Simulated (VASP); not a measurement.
# PPt (Imm2) in VASP: a series of runs, part 2 of 2

VASP 6.6.1.

**3. Single point, r2SCAN**

File POSCAR:

```
PPt
1.0
   -0.0133083209      2.6616641766      2.6616641766
    2.6483558557      0.0000000000      2.6483558557
    2.6616641766      2.6616641766     -0.0133083209
Pt P
1 1
Direct
    0.0000000000      0.0000000000      0.0000000000
    0.2500000000      0.2500000000      0.2500000000
```

File INCAR.step1:

```
SYSTEM = PPt
PREC = Accurate ; ENCUT = 520
ISMEAR = 0 ; SIGMA = 0.05
LREAL = .FALSE. ; LASPH = .TRUE.
NELM = 80 ; NBANDS = 14
GGA = PE ; ALGO = Normal
EDIFF = 1E-4 ; LWAVE = .TRUE.
LCHARG = .FALSE.
```

File INCAR.step2:

```
SYSTEM = PPt
PREC = Accurate ; ENCUT = 520
EDIFF = 1E-6 ; ISMEAR = 0
SIGMA = 0.05 ; LREAL = .FALSE.
LASPH = .TRUE. ; NELM = 80
ALGO = Normal ; ISIF = 2
LWAVE = .FALSE. ; LCHARG = .TRUE.
METAGGA = R2SCAN ; LMIXTAU = .TRUE.
LELF = .TRUE. ; LVHAR = .TRUE.
NBANDS = 14 ; ISTART = 1
```

File KPOINTS:

```
regular mesh
0
G
  12 12 12
  0 0 0
```

Potentials or basis: VASP PAW PBE potentials, release 64 (Pt, P).

Launch:

```bash
cat potpaw_PBE.64/Pt/POTCAR potpaw_PBE.64/P/POTCAR > POTCAR
cp INCAR.step1 INCAR
mpirun -np 1 vasp_std > vasp.out
cp INCAR.step2 INCAR
mpirun -np 1 vasp_std > vasp.out
```

OUTCAR:

```text
SYSTEM = PPt
   PREC = Accurate
   ENCUT = 520
   EDIFF = 1E-6
   ISMEAR = 0
   LREAL = .FALSE.
   LASPH = .TRUE.
   NELM = 80
   ISIF = 2
   METAGGA = R2SCAN
   ISTART = 1

 ion  position               nearest neighbor table
   1  0.000  0.000  0.000-   2 2.30   2 2.30   2 2.31   2 2.31
   2  0.250  0.250  0.250-   1 2.30   1 2.30   1 2.31   1 2.31

  LATTYP: Found a body centered orthorhombic cell.
 ALAT       =     3.7453407691
 B/A-ratio  =     1.0100502513
 C/A-ratio  =     1.4213201632

  Lattice vectors:

 A1 = (   2.6616641766,  -2.6616641766,  -0.0133083209)
 A2 = (  -2.6616641766,  -2.6616641766,   0.0133083209)
 A3 = (   0.0133083209,   2.6616641766,  -2.6616641766)

Analysis of symmetry for initial positions (statically):
=====================================================================
 Subroutine PRICEL returns:
 Original cell was already a primitive cell.

 Routine SETGRP: Setting up the symmetry group for a
 body centered orthorhombic supercell.

 Subroutine GETGRP returns: Found  4 space group operations
 (whereof  4 operations were pure point group operations)
 out of a pool of  8 trial point group operations.

The static configuration has the point symmetry C_2v.

Analysis of symmetry for dynamics (positions and initial velocities):
=====================================================================
 Subroutine PRICEL returns:
 Original cell was already a primitive cell.

 Routine SETGRP: Setting up the symmetry group for a
 body centered orthorhombic supercell.

 Subroutine GETGRP returns: Found  4 space group operations
 (whereof  4 operations were pure point group operations)
 out of a pool of  8 trial point group operations.

The dynamic configuration has the point symmetry C_2v.

 Subroutine INISYM returns: Found  4 space group operations
 (whereof  4 operations are pure point group operations),
 and found     1 'primitive' translations

----------------------------------------------------------------------------------------

                                     Primitive cell

  volume of cell :      37.7119

  direct lattice vectors                    reciprocal lattice vectors
    -0.013308321  2.661664177  2.661664177    -0.186917810  0.187852399  0.186917810
     2.648355856  0.000000000  2.648355856     0.188796381 -0.187852399  0.188796381
     2.661664177  2.661664177 -0.013308321     0.186917810  0.187852399 -0.186917810

  length of vectors
     3.764185103  3.745340769  3.764185103     0.324291626  0.326460825  0.324291626

  position of ions in fractional coordinates (direct lattice)
     0.000000000  0.000000000  0.000000000
     0.250000000  0.250000000  0.250000000

  ion indices of the primitive-cell ions
   primitive index   ion index
                 1           1
                 2           2

----------------------------------------------------------------------------------------

 KPOINTS: regular mesh

Automatic generation of k-mesh.
 Grid dimensions read from file:
 generate k-points for:   12   12   12

 Generating k-lattice:

  Cartesian coordinates                     Fractional coordinates (reciprocal lattice)
    -0.015576484  0.015654367  0.015576484     0.083333333  0.000000000 -0.000000000
     0.015733032 -0.015654367  0.015733032     0.000000000  0.083333333 -0.000000000
     0.015576484  0.015654367 -0.015576484     0.000000000  0.000000000  0.083333333

  Length of vectors
     0.027024302  0.027205069  0.027024302

  Shift w.r.t. Gamma in fractional coordinates (k-lattice)
     0.000000000  0.000000000  0.000000000

 Subroutine IBZKPT returns following result:
 ===========================================

 Found    280 irreducible k-points:

 Following reciprocal coordinates:
            Coordinates               Weight
  0.000000  0.000000  0.000000      1.000000
  0.083333  0.000000  0.000000      4.000000
  0.166667  0.000000  0.000000      4.000000
  0.250000  0.000000  0.000000      4.000000
  0.333333  0.000000  0.000000      4.000000
  0.416667  0.000000  0.000000      4.000000
[... 16 lines left out ...]
  0.250000  0.166667 -0.000000      8.000000
  0.333333  0.166667 -0.000000      8.000000
 [... further k-points ...]
   k-points           NKPTS =    280   k-points in BZ     NKDIM =    280   number of bands    NBANDS=     14
   number of dos      NEDOS =    301   number of ions     NIONS =      2
   total plane-waves  NPLWV =  21952
   dimension x,y,z NGX =    28 NGY =   28 NGZ =   28
   dimension x,y,z NGXF=    56 NGYF=   56 NGZF=   56
   ions per type =               1   1
   NGX,Y,Z   is equivalent  to a cutoff of  12.37, 12.43, 12.37 a.u.
   NGXF,Y,Z  is equivalent  to a cutoff of  24.73, 24.86, 24.73 a.u.
 SYSTEM =  PPt
   PREC   = accura    normal or accurate (medium, high low for compatibility)
   ISTART =      1    job   : 0-new  1-cont  2-samecut
   ICHARG =      0    charge: 1-file 2-atom 10-const
   ISPIN  =      1    spin polarized calculation?
   LNONCOLLINEAR =      F non collinear calculations
   LSORBIT =      F    spin-orbit coupling
   LASPH  =      T    aspherical Exc in radial PAW
   ENCUT  =  520.0 eV  38.22 Ry    6.18 a.u.   7.00  6.96  7.00*2*pi/ulx,y,z
   NELM   =     80;   NELMIN=  2; NELMDL=  0     # of ELM steps
   EDIFF  = 0.1E-05   stopping-criterion for ELM
   LREAL  =      F    real-space projection
   EDIFFG = 0.1E-04   stopping-criterion for IOM
   NSW    =      0    number of steps for IOM
   IBRION =     -1    ionic relax: 0-MD 1-quasi-New 2-CG
   NFREE  =      0    steps in history (QN), initial steepest desc. (CG)
   ISIF   =      2    stress and relaxation
   ISYM   =      2    0-nonsym 1-usesym 2-fastsym
   POTIM  = 0.5000    time-step for ionic-motion
   TEBEG  =    0.0;   TEEND  =   0.0 temperature during run
   PSTRESS=    0.0 pullay stress
   NELECT =      15.0000    total number of electrons
   NUPDOWN=      -1.0000    fix difference up-down
   EMIN   =  10.00;   EMAX   =-10.00  energy-range for DOS
   EFERMI =   0.00;   METHOD = LEGACY
   ISMEAR =     0;   SIGMA  =   0.05  broadening in eV -4-tet -1-fermi 0-gaus
   EFERMI_NEDOS =   21; number of points for ismear=-14 and -15
   IALGO  =     38    algorithm
   IMIX   =      4    mixing-type and parameters
     AMIX     =   0.40;   BMIX     =  1.00
     AMIX_MAG =   1.60;   BMIX_MAG =  1.00
  volume/ion in A,a.u.               =      18.86       127.25
  Fermi-wavevector in a.u.,A,eV,Ry     =   1.203961  2.275156 19.721933  1.449521
  Thomas-Fermi vector in A             =   2.339699
   LORBIT       =      0    0 simple, 1 ext, 2 COOP (PROOUT), +10 PAW based schemes
   METAGGA = R2SCAN    functional components
   LHFCALC =     F    Hartree Fock is set to
   AEXX    =    0.0000 exact exchange contribution
   IVDW    =     0    specifies the selected vdW correction
   LEPSILON=     F    determine dielectric tensor
   LRPA    =     F    only Hartree local field effects (RPA)
 non-spin polarized calculation
 Gauss-broadening in eV      SIGMA  =   0.05
  energy-cutoff  :      520.00
  volume of cell :       37.71
 maximum number of plane-waves:      1033
   NGX = 13   NGY = 13   NGZ = 13

 number of electron      15.0000000 magnetization

 Free energy of the ion-electron system (eV)
  ---------------------------------------------------
  ext. energy  EPLUGINS =         0.00000000
  ---------------------------------------------------
  free energy    TOTEN  =       -61.25386741 eV

  energy without entropy =      -61.25158751  energy(sigma->0) =      -61.25272746

 E-fermi :   7.3365     XC(G=0): -11.5686

 val. band max:        7.3350002848   @ k =   0.2500  -0.2500   0.1667
 cond. band min:       7.3410121511   @ k =  -0.0833   0.2500   0.0833
 fundamental gap:      0.0060118663
 Fermi energy:         7.3365358313

 k-point     1 :       0.0000    0.0000    0.0000
  band No.  band energies     occupation
      1      -6.4808      2.00000
      2       0.7748      2.00000
      3       0.7791      2.00000
      4       0.7846      2.00000
      5       3.2515      2.00000
      6       3.2517      2.00000
      7      10.9704      0.00000
      8      11.5799      0.00000
      9      11.5998      0.00000
     10      11.6195      0.00000
     11      14.3112      0.00000
     12      14.4140      0.00000
     13      14.5135      0.00000
     14      20.4319      0.00000
[... 375 lines left out ...]
 k-point    24 :       0.3333    0.1667   -0.0000
  band No.  band energies     occupation
      1      -5.4482      2.00000
      2       0.3637      2.00000
      3       1.2803      2.00000
      4       1.3257      2.00000
      5       2.9831      2.00000
      6       3.5558      2.00000
      7       6.7107      2.00000
      8       8.7218      0.00000
      9       9.2405      0.00000
     10      13.2271      0.00000
     11      14.1474      0.00000
     12      16.1274      0.00000
     13      16.7684      0.00000
     14      19.4386      0.00000

 [... further k-points ...]
[... 5 lines left out ...]
  --------------------------------------------------------------------------------------
  -------------------------------------------------------------------------------------
  Total       -0.0189059     -0.0364033     -0.0189059      0.0000000      0.0000000      0.0779940
  in kB       -0.8032082     -1.5465788     -0.8032082      0.0000000      0.0000000      3.3135461
  external PRESSURE =      -1.0509984 kB  Pullay stress =       0.0000000 kB

 VOLUME and BASIS-vectors are now :
 -----------------------------------------------------------------------------
  energy-cutoff  :      520.00
  volume of cell :       37.71
      direct lattice vectors                 reciprocal lattice vectors
    -0.013308321  2.661664177  2.661664177    -0.186917810  0.187852399  0.186917810
     2.648355856  0.000000000  2.648355856     0.188796381 -0.187852399  0.188796381
     2.661664177  2.661664177 -0.013308321     0.186917810  0.187852399 -0.186917810

 POSITION                                       TOTAL-FORCE (eV/Angst)
 -----------------------------------------------------------------------------------
      0.00000      0.00000      0.00000         0.000000     -0.125329      0.000000
      1.32418      1.33083      1.32418        -0.000000      0.125329     -0.000000
 -----------------------------------------------------------------------------------
    total drift:                               -0.000000     -0.000037     -0.000000

  FREE ENERGIE OF THE ION-ELECTRON SYSTEM (eV)
  ---------------------------------------------------
  free  energy   TOTEN  =       -61.2538674134 eV

  energy  without entropy=      -61.2515875088  energy(sigma->0) =      -61.25272746
```

Run time: 7.1 min. Hardware: 1 thread of Intel Xeon Platinum 8488C (Sapphire Rapids), shared host; peak memory 0.28 GiB.

What came out:

* Free energy: -61.2539 eV
* Pressure: -0.1 GPa
* Largest force: 0.125 eV/Å

Forces in eV/Å, atoms in the order of the input:
```
Pt   0.000 -0.125  0.000
P    0.000  0.125  0.000
```

Stress tensor (GPa, compression positive):
```
-0.08  0.00  0.33
 0.00 -0.15  0.00
 0.33  0.00 -0.08
```

Levels at points of the mesh, in eV from the Fermi level:
| k point | band 3 | band 4 | band 5 | band 6 | band 7 | band 8 | band 9 | band 10 | band 11 | band 12 |
| --- | --- | --- | --- | --- | --- | --- | --- | --- | --- | --- |
| (0.00, 0.00, 0.00) | -6.56 | -6.55 | -4.09 | -4.08 | 3.63 | 4.24 | 4.26 | 4.28 | 6.97 | 7.08 |
| (0.50, 0.00, 0.00) | -6.15 | -6.14 | -3.79 | -3.79 | -3.26 | 1.67 | 1.71 | 4.65 | 8.72 | 8.75 |
| (0.00, 0.50, 0.00) | -6.12 | -6.11 | -3.79 | -3.78 | -3.26 | 1.60 | 1.64 | 4.58 | 8.67 | 8.70 |
| (0.50, 0.50, 0.00) | -4.96 | -4.96 | -3.80 | -3.42 | -3.15 | -1.15 | -1.15 | 6.15 | 6.18 | 11.67 |
| (0.50, 0.00, 0.50) | -4.99 | -4.92 | -3.80 | -3.42 | -3.15 | -1.24 | -1.07 | 6.07 | 6.26 | 11.67 |

Caveat: the PAW data sets were made with another functional, which shifts forces and pressure a little; spin-orbit coupling is left out, which moves the levels of the heavy elements.
